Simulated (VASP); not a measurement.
# F (C2/c) in VASP: notebook

The runs below take F through single point, with r2SCAN.

Program: VASP 6.6.1. These are calculated values, not measurements. Logs are shortened: lines on timing, memory, paths and dates and some standing lists are left out, and cuts for length are marked.

## Step 1: The cell of the first run

It takes space group C2/c (No. 15, monoclinic). Conventional cell: a = 5.500 Å, b = 3.280 Å, c = 7.280 Å, α = 90.00°, β = 102.17°, γ = 90.00°. Within 2.0 Å of F (site symmetry 1) lie 1 F at 1.49 Å.

## Step 2: Single point, r2SCAN

The input, POSCAR:

```
F
1.0
    2.7500000000     -1.6400000000      0.0000000000
    2.7500000000      1.6400000000      0.0000000000
   -1.5347200000      0.0000000000      7.1163900000
F
4
Direct
    0.9680000000      0.6020000000      0.0997000000
    0.3980000000      0.0320000000      0.4003000000
    0.0320000000      0.3980000000      0.9003000000
    0.6020000000      0.9680000000      0.5997000000
```

The input, INCAR.step1:

```
PREC     = Accurate       # precision mode
ENCUT    = 520            # plane-wave cutoff, eV
ISMEAR   = 0              # smearing method
SIGMA    = 0.02           # smearing width, eV
LREAL    = F              # projectors in reciprocal space
LASPH    = T              # aspherical terms in the spheres
NELM     = 100            # most SCF steps
NBANDS   = 22             # bands
GGA      = PE             # functional
ALGO     = Normal         # electronic algorithm
EDIFF    = 1E-4           # SCF threshold, eV
LWAVE    = T              # write WAVECAR
LCHARG   = F              # write CHGCAR
```

The input, INCAR.step2:

```
PREC     = Accurate       # precision mode
ENCUT    = 520            # plane-wave cutoff, eV
EDIFF    = 1E-6           # SCF threshold, eV
ISMEAR   = 0              # smearing method
SIGMA    = 0.02           # smearing width, eV
LREAL    = F              # projectors in reciprocal space
LASPH    = T              # aspherical terms in the spheres
NELM     = 100            # most SCF steps
ALGO     = Normal         # electronic algorithm
ISIF     = 2              # what is computed and relaxed
LWAVE    = F              # write WAVECAR
LCHARG   = F              # write CHGCAR
METAGGA  = R2SCAN         # meta-GGA
LMIXTAU  = T            
NBANDS   = 22             # bands
ISTART   = 1
```

The input, KPOINTS:

```
Automatic mesh
0
Gamma
  1 1 1
```

Potentials or basis: VASP PAW PBE potentials, release 64 (F).

Run with:

```sh
$ cat potpaw_PBE.64/F/POTCAR > POTCAR
$ cp INCAR.step1 INCAR
$ mpirun -np 1 vasp_gam > vasp.out
$ cp INCAR.step2 INCAR
$ mpirun -np 1 vasp_gam > vasp.out
```

OUTCAR:

```text
PREC = Accurate
   ENCUT = 520
   EDIFF = 1E-6
   ISMEAR = 0
   LREAL = F
   LASPH = T
   NELM = 100
   ISIF = 2
   METAGGA = R2SCAN
   ISTART = 1

 ion  position               nearest neighbor table
   1  0.968  0.602  0.100-   3 1.49
   2  0.398  0.032  0.400-   4 1.49
   3  0.032  0.398  0.900-   1 1.49
   4  0.602  0.968  0.600-   2 1.49

  LATTYP: Found a base centered monoclinic cell.
 ALAT       =     5.5000000000
 B/A-ratio  =     0.5963636364
 C/A-ratio  =     1.3236360154
 COS(beta)  =    -0.2108132423

  Lattice vectors:

 A1 = (   2.7500000000,  -1.6400000000,   0.0000000000)
 A2 = (   2.7500000000,   1.6400000000,   0.0000000000)
 A3 = (  -1.5347200000,   0.0000000000,   7.1163900000)

Analysis of symmetry for initial positions (statically):
=====================================================================
 Subroutine PRICEL returns:
 Original cell was already a primitive cell.

 Routine SETGRP: Setting up the symmetry group for a
 base centered monoclinic supercell.

 Subroutine GETGRP returns: Found  4 space group operations
 (whereof  2 operations were pure point group operations)
 out of a pool of  4 trial point group operations.

The static configuration has the point symmetry S_2 .
 The point group associated with its full space group is C_2h.

Analysis of symmetry for dynamics (positions and initial velocities):
=====================================================================
 Subroutine PRICEL returns:
 Original cell was already a primitive cell.

 Routine SETGRP: Setting up the symmetry group for a
 base centered monoclinic supercell.

 Subroutine GETGRP returns: Found  4 space group operations
 (whereof  2 operations were pure point group operations)
 out of a pool of  4 trial point group operations.

The dynamic configuration has the point symmetry S_2 .
 The point group associated with its full space group is C_2h.

 Subroutine INISYM returns: Found  4 space group operations
 (whereof  2 operations are pure point group operations),
 and found     1 'primitive' translations

----------------------------------------------------------------------------------------

                                     Primitive cell

  volume of cell :      64.1898

  direct lattice vectors                    reciprocal lattice vectors
     2.750000000 -1.640000000  0.000000000     0.181818182 -0.304878049  0.039210892
     2.750000000  1.640000000  0.000000000     0.181818182  0.304878049  0.039210892
    -1.534720000  0.000000000  7.116390000     0.000000000  0.000000000  0.140520685

  length of vectors
     3.201890067  3.201890067  7.279998085     0.357135786  0.357135786  0.140520685

  position of ions in fractional coordinates (direct lattice)
     0.968000000  0.602000000  0.099700000
     0.398000000  0.032000000  0.400300000
     0.032000000  0.398000000  0.900300000
     0.602000000  0.968000000  0.599700000

  ion indices of the primitive-cell ions
   primitive index   ion index
                 1           1
                 2           2
                 3           3
                 4           4

----------------------------------------------------------------------------------------

 KPOINTS: Automatic mesh

Automatic generation of k-mesh.
 Grid dimensions read from file:
 generate k-points for:    1    1    1

 Generating k-lattice:

  Cartesian coordinates                     Fractional coordinates (reciprocal lattice)
     0.181818182 -0.304878049  0.039210892     1.000000000  0.000000000  0.000000000
     0.181818182  0.304878049  0.039210892     0.000000000  1.000000000  0.000000000
     0.000000000  0.000000000  0.140520685     0.000000000  0.000000000  1.000000000

  Length of vectors
     0.357135786  0.357135786  0.140520685

  Shift w.r.t. Gamma in fractional coordinates (k-lattice)
     0.000000000  0.000000000  0.000000000

 Subroutine IBZKPT returns following result:
 ===========================================

 Found      1 irreducible k-points:

 Following reciprocal coordinates:
            Coordinates               Weight
  0.000000  0.000000  0.000000      1.000000
   k-points           NKPTS =      1   k-points in BZ     NKDIM =      1   number of bands    NBANDS=     22
   number of dos      NEDOS =    301   number of ions     NIONS =      4
   total plane-waves  NPLWV =  31104
   dimension x,y,z NGX =    24 NGY =   24 NGZ =   54
   dimension x,y,z NGXF=    48 NGYF=   48 NGZF=  108
   ions per type =               4
   NGX,Y,Z   is equivalent  to a cutoff of  12.46, 12.46, 12.33 a.u.
   NGXF,Y,Z  is equivalent  to a cutoff of  24.92, 24.92, 24.66 a.u.
 SYSTEM =  unknown system
   PREC   = accura    normal or accurate (medium, high low for compatibility)
   ISTART =      1    job   : 0-new  1-cont  2-samecut
   ICHARG =      0    charge: 1-file 2-atom 10-const
   ISPIN  =      1    spin polarized calculation?
   LNONCOLLINEAR =      F non collinear calculations
   LSORBIT =      F    spin-orbit coupling
   LASPH  =      T    aspherical Exc in radial PAW
   ENCUT  =  520.0 eV  38.22 Ry    6.18 a.u.   5.95  5.95 13.54*2*pi/ulx,y,z
   NELM   =    100;   NELMIN=  2; NELMDL=  0     # of ELM steps
   EDIFF  = 0.1E-05   stopping-criterion for ELM
   LREAL  =      F    real-space projection
   EDIFFG = 0.1E-04   stopping-criterion for IOM
   NSW    =      0    number of steps for IOM
   IBRION =     -1    ionic relax: 0-MD 1-quasi-New 2-CG
   NFREE  =      0    steps in history (QN), initial steepest desc. (CG)
   ISIF   =      2    stress and relaxation
   ISYM   =      2    0-nonsym 1-usesym 2-fastsym
   POTIM  = 0.5000    time-step for ionic-motion
   TEBEG  =    0.0;   TEEND  =   0.0 temperature during run
   PSTRESS=    0.0 pullay stress
   NELECT =      28.0000    total number of electrons
   NUPDOWN=      -1.0000    fix difference up-down
   EMIN   =  10.00;   EMAX   =-10.00  energy-range for DOS
   EFERMI =   0.00;   METHOD = LEGACY
   ISMEAR =     0;   SIGMA  =   0.02  broadening in eV -4-tet -1-fermi 0-gaus
   EFERMI_NEDOS =   21; number of points for ismear=-14 and -15
   IALGO  =     38    algorithm
   IMIX   =      4    mixing-type and parameters
     AMIX     =   0.40;   BMIX     =  1.00
     AMIX_MAG =   1.60;   BMIX_MAG =  1.00
  volume/ion in A,a.u.               =      16.05       108.29
  Fermi-wavevector in a.u.,A,eV,Ry     =   1.241572  2.346232 20.973411  1.541502
  Thomas-Fermi vector in A             =   2.375964
   LORBIT       =      0    0 simple, 1 ext, 2 COOP (PROOUT), +10 PAW based schemes
   METAGGA = R2SCAN    functional components
   LHFCALC =     F    Hartree Fock is set to
   AEXX    =    0.0000 exact exchange contribution
   IVDW    =     0    specifies the selected vdW correction
   LEPSILON=     F    determine dielectric tensor
   LRPA    =     F    only Hartree local field effects (RPA)
 non-spin polarized calculation
 Gauss-broadening in eV      SIGMA  =   0.02
  energy-cutoff  :      520.00
  volume of cell :       64.19
 maximum number of plane-waves:       856
 NGX is ok and might be reduce to    24

 number of electron      28.0000004 magnetization

 Free energy of the ion-electron system (eV)
  ---------------------------------------------------
  ext. energy  EPLUGINS =         0.00000000
  ---------------------------------------------------
  free energy    TOTEN  =        -8.33892345 eV

  energy without entropy =       -8.33892345  energy(sigma->0) =       -8.33892345

 E-fermi :  -5.2287     XC(G=0):  -7.3828

 val. band max:       -5.3409131348   @ k =   0.0000   0.0000   0.0000
 cond. band min:      -2.5963127680   @ k =   0.0000   0.0000   0.0000
 fundamental gap:      2.7446003669
 Fermi energy:        -5.2286712906

 k-point     1 :       0.0000    0.0000    0.0000
  band No.  band energies     occupation
      1     -30.2931      2.00000
      2     -30.1608      2.00000
      3     -25.2459      2.00000
      4     -24.9228      2.00000
      5     -11.2161      2.00000
      6     -10.3862      2.00000
[... 14 lines left out ...]
     21      15.1369      0.00000
     22      18.3206      0.00000

------------------------ aborting loop because EDIFF is reached ----------------------------------------

  FORCE on cell =-STRESS in cart. coord.  units (eV):
  Direction    XX          YY          ZZ          XY          YZ          ZX
  --------------------------------------------------------------------------------------
  -------------------------------------------------------------------------------------
  Total       12.0908499     11.1059378     -8.5733180      0.0000000      0.0000000     -0.0820426
  in kB      301.7874204    277.2040305   -213.9898815      0.0000000      0.0000000     -2.0477813
  external PRESSURE =     121.6671898 kB  Pullay stress =       0.0000000 kB

 VOLUME and BASIS-vectors are now :
 -----------------------------------------------------------------------------
  energy-cutoff  :      520.00
  volume of cell :       64.19
      direct lattice vectors                 reciprocal lattice vectors
     2.750000000 -1.640000000  0.000000000     0.181818182 -0.304878049  0.039210892
     2.750000000  1.640000000  0.000000000     0.181818182  0.304878049  0.039210892
    -1.534720000  0.000000000  7.116390000     0.000000000  0.000000000  0.140520685

 POSITION                                       TOTAL-FORCE (eV/Angst)
 -----------------------------------------------------------------------------------
      4.16449     -0.60024      0.70950        -0.053884     -0.234745     -3.084466
      0.56815     -0.60024      2.84869         0.053884     -0.234745      3.084466
     -0.19921      0.60024      6.40689         0.053884      0.234745      3.084466
      3.39713      0.60024      4.26770        -0.053884      0.234745     -3.084466
 -----------------------------------------------------------------------------------
    total drift:                                0.000000      0.000000      0.000000

  FREE ENERGIE OF THE ION-ELECTRON SYSTEM (eV)
  ---------------------------------------------------
  free  energy   TOTEN  =        -8.3389234512 eV

  energy  without entropy=       -8.3389234512  energy(sigma->0) =       -8.33892345
```

Run time: 9.6 s. Hardware: 1 thread of Intel Xeon 6975P-C (Granite Rapids), shared host; peak memory 0.16 GiB.

What came out:

| Quantity | Value |
| --- | --- |
| Free energy | -8.3389 eV |
| Pressure | 12.2 GPa |
| Largest force | 3.094 eV/Å |

Forces in eV/Å, atoms in the order of the input:
```
F   -0.054 -0.235 -3.084
F    0.054 -0.235  3.084
F    0.054  0.235  3.084
F   -0.054  0.235 -3.084
```

Stress tensor (GPa, compression positive):
```
 30.18   0.00  -0.20
  0.00  27.72   0.00
 -0.20   0.00 -21.40
```

Levels at points of the mesh, in eV from the Fermi level:
```tsv
k point	band 12	band 13	band 14	band 15	band 16	band 17
(0.00, 0.00, 0.00)	-0.30	-0.23	-0.11	2.63	3.71	10.26
```

Caveat: the k points lie up to 2.24 Å⁻¹ apart, too coarse for converged energies, forces and pressures; the PAW data sets were made with another functional, which shifts forces and pressure a little.

(Part 1 of 2 ends here.)
